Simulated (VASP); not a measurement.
# SbP5 (P6/mmm) in VASP: notebook, part 2 of 2

VASP 6.6.1. Earlier steps stand in the parts before.

### 3 Relaxation of cell and atoms, PBE

This run uses another cell than the first one, of 17.66 Å³/atom.

INCAR

```
SYSTEM = SbP5
PREC = Accurate
ENCUT = 600
EDIFF = 1E-6
ISMEAR = 0
SIGMA = 0.1
LREAL = .FALSE.
LASPH = .TRUE.
NELM = 80
ALGO = Normal
ISIF = 3
LWAVE = .FALSE.
LCHARG = .FALSE.
GGA = PE
IBRION = 2
NSW = 90
EDIFFG = -0.04
```

KPOINTS

```
regular mesh
0
G
  6 6 4
  0 0 0
```

POSCAR

```
SbP5
1.0
    4.8733262321      0.0000000000      0.0000000000
   -2.4366631161      4.2204243180      0.0000000000
    0.0000000000      0.0000000000      5.1513248634
Sb P
1 5
Direct
    0.0000000000      0.0000000000      0.0000000000
    0.5000000000      0.0000000000      0.5000000000
    0.5000000000      0.5000000000      0.5000000000
    0.0000000000      0.5000000000      0.5000000000
    0.3333333333      0.6666666667      0.0000000000
    0.6666666667      0.3333333333      0.0000000000
```

Potentials or basis: VASP PAW PBE potentials, release 64 (Sb, P).

The run is started by

```bash
cat potpaw_PBE.64/Sb/POTCAR potpaw_PBE.64/P/POTCAR > POTCAR
mpirun -np 1 vasp_std > vasp.out
```

Run time: 82 s. Hardware: 1 thread of Intel Xeon 6975P-C (Granite Rapids), shared host; peak memory 0.27 GiB.

The run converged. Its results:

| Item | Value |
| --- | --- |
| Free energy | -26.7375 eV |
| Relaxed volume | 17.31 Å³/atom |
| Relaxed cell | a = 4.964 Å, b = 4.964 Å, c = 4.869 Å, α = 90.00°, β = 90.00°, γ = 120.00° |
| Space group after relaxing (to 0.1 Å) | P6/mmm (No. 191) |
| Energy gained by relaxing | 26.1 meV/atom |
| Ionic steps | 5 |
| Pressure after relaxing | -0.1 GPa |
| Band gap on the k mesh | zero (bands 15 and 16 overlap by 1.25 eV) |

Stress tensor (GPa, compression positive):
```
-0.19  0.00  0.00
 0.00 -0.19  0.00
 0.00  0.00  0.15
```

The path:
| step | energy change (eV) | largest force (eV/Å) | pressure (GPa) | volume (Å³) |
| --- | --- | --- | --- | --- |
| 1 | 0.0000 | 0.0000 | 0.38 | 105.95 |
| 2 | -0.1327 | 0.0000 | -1.41 | 106.50 |
| 3 | -0.1398 | 0.0000 | -1.87 | 106.61 |
| 4 | -0.1560 | 0.0000 | 0.26 | 103.39 |
| 5 | -0.1566 | 0.0000 | -0.08 | 103.88 |

Final structure:
```
Sb P
1.0
     4.96363    0.00000    0.00000
    -2.48182    4.29863    0.00000
     0.00000    0.00000    4.86852
Sb P
1 5
Cartesian
  0.0000 0.0000 0.0000
  2.4818 0.0000 2.4343
  1.2409 2.1493 2.4343
  -1.2409 2.1493 2.4343
  0.0000 2.8658 0.0000
  2.4818 1.4329 4.8685
```

Levels at points of the mesh, in eV from the Fermi level:
```
           k point  band 12  band 13  band 14  band 15  band 16  band 17  band 18  band 19
(0.00, 0.00, 0.00)    -2.80    -1.84    -1.75    -1.75    -0.77    -0.77     0.91     3.50
(0.50, 0.00, 0.00)    -1.27    -1.24    -1.20    -0.91    -0.62     1.44     1.52     2.19
(0.00, 0.00, 0.50)    -3.93    -3.93    -1.92    -1.82    -0.73     1.87     2.98     2.98
(0.50, 0.00, 0.50)    -0.86    -0.64    -0.45    -0.24     0.04     0.57     0.74     0.79
```

Caveat: spin-orbit coupling is left out, which moves the levels of the heavy elements.

### 4 Relaxation of cell and atoms, PBE

This run uses another cell than the first one, of 17.33 Å³/atom.

INCAR

```
PREC     = Accurate       # precision mode
ENCUT    = 600            # plane-wave cutoff, eV
EDIFF    = 1E-7           # SCF threshold, eV
ISMEAR   = 0              # smearing method
SIGMA    = 0.1            # smearing width, eV
LREAL    = False          # projectors in reciprocal space
LASPH    = True           # aspherical terms in the spheres
NELM     = 60             # most SCF steps
ALGO     = Normal         # electronic algorithm
ISIF     = 3              # what is computed and relaxed
LWAVE    = False          # write WAVECAR
LCHARG   = False          # write CHGCAR
GGA      = PE             # functional
IBRION   = 2              # ionic algorithm
NSW      = 100            # ionic steps
EDIFFG   = -0.01          # ionic threshold
```

KPOINTS

```
Automatic mesh
0
Gamma
  12 12 8
```

POSCAR: that of step 3 with these lines changed.

```diff
@@ -2,5 +2,5 @@
 1.0
-    4.8733262321      0.0000000000      0.0000000000
-   -2.4366631161      4.2204243180      0.0000000000
-    0.0000000000      0.0000000000      5.1513248634
+    4.9652207913      0.0000000000      0.0000000000
+   -2.4826103956      4.3000073406      0.0000000000
+    0.0000000000      0.0000000000      4.8702605450
 Sb P
```

The run is started by

```bash
cat potpaw_PBE.64/Sb/POTCAR potpaw_PBE.64/P/POTCAR > POTCAR
mpirun -np 1 vasp_std > vasp.out
```

Run time: 9.8 min. Hardware: 1 thread of Intel Xeon 6975P-C (Granite Rapids), shared host; peak memory 0.37 GiB.

The run converged. Its results:

```
Free energy                           : -26.6939 eV
Relaxed volume                        : 17.15 Å³/atom
Relaxed cell                          : a = 5.036 Å, b = 5.036 Å, c = 4.684 Å, α = 90.00°, β = 90.00°, γ = 120.00°
Space group after relaxing (to 0.1 Å) : P6/mmm (No. 191)
Energy gained by relaxing             : 5.1 meV/atom
Ionic steps                           : 9
Pressure after relaxing               : 0.0 GPa
Band gap on the k mesh                : zero (bands 15 and 16 overlap by 2.26 eV)
```

Step by step:
```csv
step,energy change (eV),largest force (eV/Å),pressure (GPa),volume (Å³)
1,0.0000,0.0000,-0.05,103.98
2,-0.0184,0.0000,-0.29,103.90
3,-0.0259,0.0000,-0.48,103.80
4,-0.0272,0.0000,-0.61,103.55
5,-0.0291,0.0000,-0.57,103.69
6,-0.0293,0.0000,-0.59,103.64
7,-0.0293,0.0000,-0.58,103.66
8,-0.0299,0.0000,0.44,102.34
9,-0.0307,0.0000,0.00,102.90
```

Final structure:
```yaml
crystal:
  lattice:
    - [5.03645, 0.00000, 0.00000]
    - [-2.51822, 4.36169, 0.00000]
    - [0.00000, 0.00000, 4.68434]
  atoms:
    - { symbol: Sb, position: [0.00000, 0.00000, 0.00000] }
    - { symbol: P, position: [0.50000, 0.00000, 0.50000] }
    - { symbol: P, position: [0.50000, 0.50000, 0.50000] }
    - { symbol: P, position: [0.00000, 0.50000, 0.50000] }
    - { symbol: P, position: [0.33333, 0.66667, 0.00000] }
    - { symbol: P, position: [0.66667, 0.33333, 0.00000] }
```

Levels at points of the mesh, in eV from the Fermi level:
| k point | band 12 | band 13 | band 14 | band 15 | band 16 | band 17 | band 18 | band 19 |
| --- | --- | --- | --- | --- | --- | --- | --- | --- |
| (0.00, 0.00, 0.00) | -2.59 | -2.23 | -1.47 | -1.47 | -1.10 | -1.10 | 0.79 | 3.57 |
| (0.50, 0.00, 0.00) | -1.72 | -1.62 | -1.48 | -1.10 | -0.99 | 1.26 | 1.39 | 2.20 |
| (0.00, 0.00, 0.50) | -4.02 | -4.02 | -1.65 | -1.21 | -0.84 | 2.22 | 3.34 | 3.34 |
| (0.50, 0.00, 0.50) | -1.23 | -0.96 | -0.37 | -0.17 | 0.17 | 0.45 | 0.62 | 0.95 |

Caveat: spin-orbit coupling is left out, which moves the levels of the heavy elements.

### 5 Overview

| task | cell | k mesh | cutoff (eV) | gap on the mesh (eV) | pressure (GPa) | relaxed volume (Å³/atom) |
| --- | --- | --- | --- | --- | --- | --- |
| single point | a = 5.040, b = 5.040, c = 4.690 Å, angles 90.0, 90.0, 120.0°, 6 atoms | 12 × 12 × 8 | 520 | none | -0.2 | - |
| relaxation of cell and atoms | relaxed from a = 4.873, b = 4.873, c = 5.151 Å, angles 90.0, 90.0, 120.0°, 6 atoms | 6 × 6 × 4 | 600 | none | -0.1 | 17.31 |
| relaxation of cell and atoms | relaxed from a = 4.965, b = 4.965, c = 4.870 Å, angles 90.0, 90.0, 120.0°, 6 atoms | 12 × 12 × 8 | 600 | none | 0.0 | 17.15 |

Alike in all rows: level PBE; potentials or basis VASP PAW PBE potentials, release 64 (Sb, P); no spin polarisation; smearing gaussian 0.1 eV.

Caveats: spin-orbit coupling is left out, which moves the levels of the heavy elements.

Absolute energies hang on the potentials; compare differences alone.
